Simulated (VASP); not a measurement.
# Tl (Pm-3m) in VASP: single point with BLYP

Aim: the single point of Tl with BLYP.

All numbers are computed with VASP 6.6.1; they aren't measurements. Logs are shortened: lines on timing, memory, paths and dates and some standing lists are left out, and cuts for length are marked.

## Step 1: The cell of the first run

The structure is cubic, space group Pm-3m (No. 221). The conventional cell has a = 3.381 Å, b = 3.381 Å, c = 3.381 Å, α = 90.00°, β = 90.00°, γ = 90.00°. Within 4.4 Å of Tl (site symmetry m-3m) lie 6 Tl at 3.38 Å.

This isn't the form of Tl at room conditions, which is hcp.

## Step 2: Single point, BLYP

INCAR reads:

```
SYSTEM = Tl
PREC     = Accurate       ! precision mode
ENCUT    = 500            ! plane-wave cutoff, eV
EDIFF    = 1E-6           ! SCF threshold, eV
ISMEAR   = -1             ! smearing method
SIGMA    = 0.1            ! smearing width, eV
LREAL    = .FALSE.        ! projectors in reciprocal space
LASPH    = .TRUE.         ! aspherical terms in the spheres
NELM     = 120            ! most SCF steps
ALGO     = Normal         ! electronic algorithm
ISIF     = 2              ! what is computed and relaxed
LWAVE    = .FALSE.        ! write WAVECAR
LCHARG   = .FALSE.        ! write CHGCAR
GGA      = B5             ! functional
ALDAX    = 1.0          
AGGAX    = 1.0          
AGGAC    = 1.0          
ALDAC    = 0.0          
NBANDS   = 12             ! bands
GGA_COMPAT= .FALSE.
```

KPOINTS reads:

```
regular mesh
0
G
  10 10 10
  0 0 0
```

POSCAR reads:

```
Tl
1.0
    3.3810558420      0.0000000000      0.0000000000
    0.0000000000      3.3810558420      0.0000000000
    0.0000000000      0.0000000000      3.3810558420
Tl
1
Direct
    0.0000000000      0.0000000000      0.0000000000
```

Potentials or basis: VASP PAW PBE potentials, release 64 (Tl_d).

Started as:

```sh
> cat potpaw_PBE.64/Tl_d/POTCAR > POTCAR
> mpirun -np 1 vasp_std > vasp.out
```

OUTCAR:

```text
SYSTEM = Tl
   PREC = Accurate
   ENCUT = 500
   EDIFF = 1E-6
   ISMEAR = -1
   LREAL = .FALSE.
   LASPH = .TRUE.
   NELM = 120
   ISIF = 2
   GGA = B5

 ion  position               nearest neighbor table
   1  0.000  0.000  0.000-

  LATTYP: Found a simple cubic cell.
 ALAT       =     3.3810558420

  Lattice vectors:

 A1 = (   3.3810558420,   0.0000000000,   0.0000000000)
 A2 = (   0.0000000000,   3.3810558420,   0.0000000000)
 A3 = (   0.0000000000,   0.0000000000,   3.3810558420)

Analysis of symmetry for initial positions (statically):
=====================================================================
 Subroutine PRICEL returns:
 Original cell was already a primitive cell.

 Routine SETGRP: Setting up the symmetry group for a
 simple cubic supercell.

 Subroutine GETGRP returns: Found 48 space group operations
 (whereof 48 operations were pure point group operations)
 out of a pool of 48 trial point group operations.

The static configuration has the point symmetry O_h .

Analysis of symmetry for dynamics (positions and initial velocities):
=====================================================================
 Subroutine PRICEL returns:
 Original cell was already a primitive cell.

 Routine SETGRP: Setting up the symmetry group for a
 simple cubic supercell.

 Subroutine GETGRP returns: Found 48 space group operations
 (whereof 48 operations were pure point group operations)
 out of a pool of 48 trial point group operations.

The dynamic configuration has the point symmetry O_h .

 Subroutine INISYM returns: Found 48 space group operations
 (whereof 48 operations are pure point group operations),
 and found     1 'primitive' translations

----------------------------------------------------------------------------------------

                                     Primitive cell

  volume of cell :      38.6507

  direct lattice vectors                    reciprocal lattice vectors
     3.381055842  0.000000000  0.000000000     0.295765597  0.000000000  0.000000000
     0.000000000  3.381055842  0.000000000     0.000000000  0.295765597  0.000000000
     0.000000000  0.000000000  3.381055842     0.000000000  0.000000000  0.295765597

  length of vectors
     3.381055842  3.381055842  3.381055842     0.295765597  0.295765597  0.295765597

  position of ions in fractional coordinates (direct lattice)
     0.000000000  0.000000000  0.000000000

  ion indices of the primitive-cell ions
   primitive index   ion index
                 1           1

----------------------------------------------------------------------------------------

 KPOINTS: regular mesh

Automatic generation of k-mesh.
 Grid dimensions read from file:
 generate k-points for:   10   10   10

 Generating k-lattice:

  Cartesian coordinates                     Fractional coordinates (reciprocal lattice)
     0.029576560  0.000000000  0.000000000     0.100000000  0.000000000  0.000000000
     0.000000000  0.029576560  0.000000000     0.000000000  0.100000000  0.000000000
     0.000000000  0.000000000  0.029576560     0.000000000  0.000000000  0.100000000

  Length of vectors
     0.029576560  0.029576560  0.029576560

  Shift w.r.t. Gamma in fractional coordinates (k-lattice)
     0.000000000  0.000000000  0.000000000

 Subroutine IBZKPT returns following result:
 ===========================================

 Found     56 irreducible k-points:

 Following reciprocal coordinates:
            Coordinates               Weight
  0.000000  0.000000  0.000000      1.000000
  0.100000  0.000000  0.000000      6.000000
  0.200000  0.000000  0.000000      6.000000
  0.300000  0.000000  0.000000      6.000000
  0.400000  0.000000  0.000000      6.000000
  0.500000  0.000000  0.000000      3.000000
[... 16 lines left out ...]
  0.200000  0.100000  0.100000     24.000000
  0.300000  0.100000  0.100000     24.000000
 [... further k-points ...]
   k-points           NKPTS =     56   k-points in BZ     NKDIM =     56   number of bands    NBANDS=     12
   number of dos      NEDOS =    301   number of ions     NIONS =      1
   total plane-waves  NPLWV =  21952
   dimension x,y,z NGX =    28 NGY =   28 NGZ =   28
   dimension x,y,z NGXF=    56 NGYF=   56 NGZF=   56
   ions per type =               1
   NGX,Y,Z   is equivalent  to a cutoff of  13.77, 13.77, 13.77 a.u.
   NGXF,Y,Z  is equivalent  to a cutoff of  27.54, 27.54, 27.54 a.u.
 SYSTEM =  Tl
   PREC   = accura    normal or accurate (medium, high low for compatibility)
   ISTART =      0    job   : 0-new  1-cont  2-samecut
   ICHARG =      2    charge: 1-file 2-atom 10-const
   ISPIN  =      1    spin polarized calculation?
   LNONCOLLINEAR =      F non collinear calculations
   LSORBIT =      F    spin-orbit coupling
   LASPH  =      T    aspherical Exc in radial PAW
   ENCUT  =  500.0 eV  36.75 Ry    6.06 a.u.   6.16  6.16  6.16*2*pi/ulx,y,z
   NELM   =    120;   NELMIN=  2; NELMDL= -5     # of ELM steps
   EDIFF  = 0.1E-05   stopping-criterion for ELM
   LREAL  =      F    real-space projection
   EDIFFG = 0.1E-04   stopping-criterion for IOM
   NSW    =      0    number of steps for IOM
   IBRION =     -1    ionic relax: 0-MD 1-quasi-New 2-CG
   NFREE  =      0    steps in history (QN), initial steepest desc. (CG)
   ISIF   =      2    stress and relaxation
   ISYM   =      2    0-nonsym 1-usesym 2-fastsym
   POTIM  = 0.5000    time-step for ionic-motion
   TEBEG  =    0.0;   TEEND  =   0.0 temperature during run
   PSTRESS=    0.0 pullay stress
   NELECT =      13.0000    total number of electrons
   NUPDOWN=      -1.0000    fix difference up-down
   EMIN   =  10.00;   EMAX   =-10.00  energy-range for DOS
   EFERMI =   0.00;   METHOD = LEGACY
   ISMEAR =    -1;   SIGMA  =   0.10  broadening in eV -4-tet -1-fermi 0-gaus
   EFERMI_NEDOS =   21; number of points for ismear=-14 and -15
   IALGO  =     38    algorithm
   IMIX   =      4    mixing-type and parameters
     AMIX     =   0.40;   BMIX     =  1.00
     AMIX_MAG =   1.60;   BMIX_MAG =  1.00
  volume/ion in A,a.u.               =      38.65       260.83
  Fermi-wavevector in a.u.,A,eV,Ry     =   1.138510  2.151472 17.635947  1.296206
  Thomas-Fermi vector in A             =   2.275215
   LORBIT       =      0    0 simple, 1 ext, 2 COOP (PROOUT), +10 PAW based schemes
   GGA     = B5    functional components
   LHFCALC =     F    Hartree Fock is set to
   AEXX    =    0.0000 exact exchange contribution
   IVDW    =     0    specifies the selected vdW correction
   LEPSILON=     F    determine dielectric tensor
   LRPA    =     F    only Hartree local field effects (RPA)
 non-spin polarized calculation
  energy-cutoff  :      500.00
  volume of cell :       38.65
 maximum number of plane-waves:      1021
 NGX is ok and might be reduce to    28

 number of electron      13.0000000 magnetization

 Free energy of the ion-electron system (eV)
  ---------------------------------------------------
  ext. energy  EPLUGINS =         0.00000000
  ---------------------------------------------------
  free energy    TOTEN  =        -1.65149884 eV

  energy without entropy =       -1.62542045  energy(sigma->0) =       -1.63845965

 E-fermi :   4.5341     XC(G=0):  -8.1397

 val. band max:        4.5106749036   @ k =   0.3000   0.0000   0.0000
 cond. band min:       4.6414175674   @ k =   0.4000   0.4000   0.1000
 fundamental gap:      0.1307426639
 Fermi energy:         4.5340610800

 k-point     1 :       0.0000    0.0000    0.0000
  band No.  band energies     occupation
      1      -7.5336      2.00000
      2      -7.5336      2.00000
      3      -6.8776      2.00000
      4      -6.8776      2.00000
      5      -6.8776      2.00000
      6      -4.3458      2.00000
      7      10.2140      0.00000
      8      10.2140      0.00000
      9      10.2140      0.00000
     10      13.0747      0.00000
     11      14.6021      0.00000
     12      14.6021      0.00000

 k-point     2 :       0.1000    0.0000    0.0000
  band No.  band energies     occupation
      1      -7.5297      2.00000
      2      -7.4894      2.00000
      3      -6.8955      2.00000
      4      -6.8955      2.00000
      5      -6.8760      2.00000
      6      -4.2167      2.00000
      7       8.7950      0.00000
      8      10.3661      0.00000
      9      10.3661      0.00000
     10      13.5545      0.00000
     11      14.6672      0.00000
     12      15.8258      0.00000

 k-point     3 :       0.2000    0.0000    0.0000
  band No.  band energies     occupation
      1      -7.5198      2.00000
      2      -7.3782      2.00000
      3      -6.9420      2.00000
      4      -6.9420      2.00000
      5      -6.8721      2.00000
      6      -3.8264      2.00000
      7       6.5835      0.00000
      8      10.7966      0.00000
      9      10.7966      0.00000
     10      13.9449      0.00000
     11      14.8630      0.00000
     12      18.5035      0.00000
[... 286 lines left out ...]
 k-point    23 :       0.2000    0.1000    0.1000
  band No.  band energies     occupation
      1      -7.4505      2.00000
      2      -7.3429      2.00000
      3      -6.9640      2.00000
      4      -6.9596      2.00000
      5      -6.9082      2.00000
      6      -3.5751      2.00000
      7       6.8599      0.00000
      8       9.4041      0.00000
      9       9.6146      0.00000
     10      15.7704      0.00000
     11      16.2277      0.00000
     12      18.2689      0.00000

 k-point    24 :       0.3000    0.1000    0.1000
  band No.  band energies     occupation
      1      -7.4385      2.00000
      2      -7.2058      2.00000
      3      -7.0240      2.00000
      4      -7.0183      2.00000
      5      -6.9027      2.00000
      6      -2.9478      2.00000
      7       4.7862      0.14871
      8      10.0184      0.00000
      9      10.2289      0.00000
     10      15.7187      0.00000
     11      15.9910      0.00000
     12      17.6775      0.00000

 [... further k-points ...]

------------------------ aborting loop because EDIFF is reached ----------------------------------------

  FORCE on cell =-STRESS in cart. coord.  units (eV):
  Direction    XX          YY          ZZ          XY          YZ          ZX
  --------------------------------------------------------------------------------------
  -------------------------------------------------------------------------------------
  Total        0.0022230      0.0022230      0.0022230      0.0000000     -0.0000000      0.0000000
  in kB        0.0921478      0.0921478      0.0921478      0.0000000     -0.0000000      0.0000000
  external PRESSURE =       0.0921478 kB  Pullay stress =       0.0000000 kB

 VOLUME and BASIS-vectors are now :
 -----------------------------------------------------------------------------
  energy-cutoff  :      500.00
  volume of cell :       38.65
      direct lattice vectors                 reciprocal lattice vectors
     3.381055842  0.000000000  0.000000000     0.295765597  0.000000000  0.000000000
     0.000000000  3.381055842  0.000000000     0.000000000  0.295765597  0.000000000
     0.000000000  0.000000000  3.381055842     0.000000000  0.000000000  0.295765597

 POSITION                                       TOTAL-FORCE (eV/Angst)
 -----------------------------------------------------------------------------------
      0.00000      0.00000      0.00000         0.000000      0.000000      0.000000
 -----------------------------------------------------------------------------------
    total drift:                               -0.000000     -0.000000     -0.000000

  FREE ENERGIE OF THE ION-ELECTRON SYSTEM (eV)
  ---------------------------------------------------
  free  energy   TOTEN  =        -1.6514988430 eV

  energy  without entropy=       -1.6254204485  energy(sigma->0) =       -1.63845965
```

It took 36 s on 1 thread of Intel Xeon (Emerald Rapids), shared host; peak memory 0.16 GiB.

What came out:

| Item | Value |
| --- | --- |
| Free energy | -1.6515 eV |
| Pressure | 0.0 GPa |
| Band gap on the k mesh | zero (an odd number of electrons rules out a gap without spin polarisation) |

Caveat: the PAW data sets were made with another functional, which shifts forces and pressure a little; spin-orbit coupling is left out, which moves the levels of the heavy elements.

The gap in the log of VASP goes by the Fermi energy; the results here count the filled bands.